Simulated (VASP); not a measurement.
Here is a VASP 6.6.1 calculation.

Contents of POSCAR:

```
NaF
1.0
    9.2600000000      0.0000000000      0.0000000000
    0.0000000000      9.2600000000      0.0000000000
    0.0000000000      0.0000000000      9.2600000000
F Na
31 31
Direct
    0.2490150000      0.0064270000      0.0067600000
    0.2476620000      0.0074470000      0.4944510000
    0.2477900000      0.4941770000      0.0075850000
    0.2353070000      0.4943020000      0.4945240000
    0.7508970000      0.0015200000      0.0016880000
    0.7519060000      0.0024290000      0.4991040000
    0.7520220000      0.4989720000      0.0024730000
    0.7654980000      0.4988120000      0.4988840000
    0.0063350000      0.2493120000      0.0067230000
    0.0071730000      0.2480970000      0.4944330000
    0.0011970000      0.7511680000      0.0017460000
    0.0018040000      0.7523250000      0.4990920000
    0.4939220000      0.2480270000      0.0076110000
    0.4937380000      0.2357440000      0.4944490000
    0.4986360000      0.7523050000      0.0025310000
    0.4984470000      0.7659320000      0.4988540000
    0.0061260000      0.0065320000      0.2495820000
    0.0011750000      0.0014320000      0.7513830000
    0.0072820000      0.4942130000      0.2482610000
    0.0017620000      0.4989140000      0.7524800000
    0.4938220000      0.0075760000      0.2482390000
    0.4986010000      0.0022000000      0.7524930000
    0.4938260000      0.4941820000      0.2358670000
    0.4985370000      0.4986900000      0.7660580000
    0.2488710000      0.2492460000      0.7503560000
    0.2489130000      0.7500980000      0.2495820000
    0.2491780000      0.7506980000      0.7509370000
    0.7498160000      0.2493840000      0.2493940000
    0.7504780000      0.2495260000      0.7509920000
    0.7504320000      0.7507800000      0.2496790000
    0.7504460000      0.7507780000      0.7509330000
    0.9993850000      0.9996720000      0.9999500000
    0.9992970000      0.9997030000      0.5010290000
    0.9994020000      0.5007740000      0.9998980000
    0.9999760000      0.5008150000      0.5010690000
    0.5005350000      0.9996800000      0.9998740000
    0.5004280000      0.0003290000      0.5009910000
    0.5006240000      0.5008300000      0.0004710000
    0.2516330000      0.2517390000      0.9820930000
    0.2557160000      0.2562270000      0.5174670000
    0.2511590000      0.7481850000      0.9984390000
    0.2561910000      0.7423250000      0.5024330000
    0.7478230000      0.2515350000      0.9983500000
    0.7418990000      0.2565900000      0.5024300000
    0.7485100000      0.7487720000      0.9993720000
    0.7431060000      0.7434340000      0.5011670000
    0.2513510000      0.9818270000      0.2520910000
    0.2511300000      0.9981290000      0.7483200000
    0.2558650000      0.5171690000      0.2564390000
    0.2562510000      0.5021910000      0.7426980000
    0.7478770000      0.9981630000      0.2516590000
    0.7484760000      0.9992190000      0.7489750000
    0.7419380000      0.5022490000      0.2567510000
    0.7433240000      0.5010100000      0.7436190000
    0.9815120000      0.2518480000      0.2520610000
    0.9978730000      0.2514080000      0.7484570000
    0.9977900000      0.7479970000      0.2517160000
    0.9989090000      0.7487890000      0.7489480000
    0.5168360000      0.2561770000      0.2564000000
    0.5019370000      0.2565600000      0.7425210000
    0.5018880000      0.7423870000      0.2566820000
    0.5007360000      0.7434010000      0.7435840000
```

The input INCAR.step1:

```
ALGO = Normal
EDIFF = 1E-5
ENCUT = 520
GGA = PE
GGA_COMPAT = F
ISIF = 2
ISMEAR = -1
ISYM = -1
KPAR = 1
LASPH = T
LCHARG = F
LREAL = Auto
LWAVE = T
NBANDS = 254
NELM = 120
PREC = Accurate
SIGMA = 0.05
```

The input INCAR.step2:

```
ALGO = Normal
EDIFF = 1E-6
ENCUT = 520
GGA = PE
GGA_COMPAT = F
HFSCREEN = 0.2079
ISIF = 2
ISMEAR = -1
ISTART = 1
ISYM = -1
KPAR = 1
LASPH = T
LCHARG = F
LHFCALC = T
LREAL = Auto
LWAVE = F
NBANDS = 254
NELM = 120
PREC = Accurate
PRECFOCK = Fast
SIGMA = 0.05
```

KPOINTS

```
explicit points
1
Reciprocal
  0.25000000   0.25000000   0.25000000 1
```

Potentials or basis: VASP PAW PBE potentials, release 64 (F, Na_pv).

Launch:

```sh
$ cat potpaw_PBE.64/F/POTCAR potpaw_PBE.64/Na_pv/POTCAR > POTCAR
$ cp INCAR.step1 INCAR
$ mpirun -np 4 vasp_std > vasp.out
$ cp INCAR.step2 INCAR
$ mpirun -np 4 vasp_std > vasp.out
```

Estimate the largest force.

0.029 eV/Å.

Estimate the pressure.

0.7 GPa.

Forces in eV/Å, atoms in the order of the input:
```
F   -0.001 -0.006 -0.007
F    0.006 -0.012  0.006
F    0.006  0.007 -0.012
F    0.025  0.008  0.011
F   -0.004 -0.001 -0.002
F    0.000 -0.004  0.003
F    0.000  0.002 -0.002
F   -0.002 -0.001  0.002
F   -0.009 -0.001 -0.004
F   -0.015  0.003  0.004
F    0.000 -0.004 -0.002
F    0.000 -0.003  0.002
F    0.006  0.004 -0.013
F    0.013  0.021  0.010
F    0.002 -0.001 -0.004
F   -0.001 -0.001  0.002
F   -0.006 -0.007 -0.002
F   -0.002  0.000 -0.003
F   -0.017  0.003  0.002
F    0.003  0.002 -0.001
F    0.005 -0.016  0.002
F    0.001  0.000 -0.001
F    0.012  0.013  0.023
F    0.000  0.002  0.001
F    0.006  0.003 -0.009
F    0.005 -0.011  0.001
F    0.001 -0.002  0.002
F   -0.015  0.005  0.009
F   -0.002  0.000 -0.005
F   -0.003 -0.005  0.002
F   -0.002  0.000 -0.001
Na   0.000  0.000 -0.001
Na   0.000  0.000  0.000
Na   0.001  0.001  0.000
Na  -0.004  0.001  0.000
Na  -0.001  0.000  0.000
Na   0.000  0.000  0.001
Na  -0.002  0.000 -0.001
Na  -0.006 -0.003 -0.007
Na  -0.004 -0.007  0.005
Na  -0.001 -0.002 -0.005
Na  -0.001  0.008  0.001
Na   0.000 -0.003 -0.003
Na   0.008 -0.001  0.000
Na   0.000  0.002 -0.002
Na   0.004  0.007  0.005
Na  -0.001 -0.006 -0.005
Na   0.000 -0.004  0.000
Na  -0.006  0.007 -0.007
Na  -0.002  0.001  0.005
Na  -0.002 -0.002 -0.001
Na   0.000 -0.002  0.001
Na   0.008  0.001 -0.002
Na   0.000  0.005  0.005
Na  -0.005 -0.004 -0.005
Na  -0.005  0.000 -0.002
Na  -0.003  0.002 -0.002
Na  -0.004  0.001  0.002
Na   0.007 -0.007 -0.007
Na  -0.001 -0.003  0.007
Na   0.000  0.007 -0.001
Na   0.003  0.005  0.005
```

Caveat: the PAW data sets were made with another functional, which shifts forces and pressure a little.

Run time: the HSE06 single point behind this (62 atoms in its input) took 8 min of wall time on 4 MPI ranks of Intel Xeon 6975P-C (Granite Rapids). The host was shared, so the time is rough.
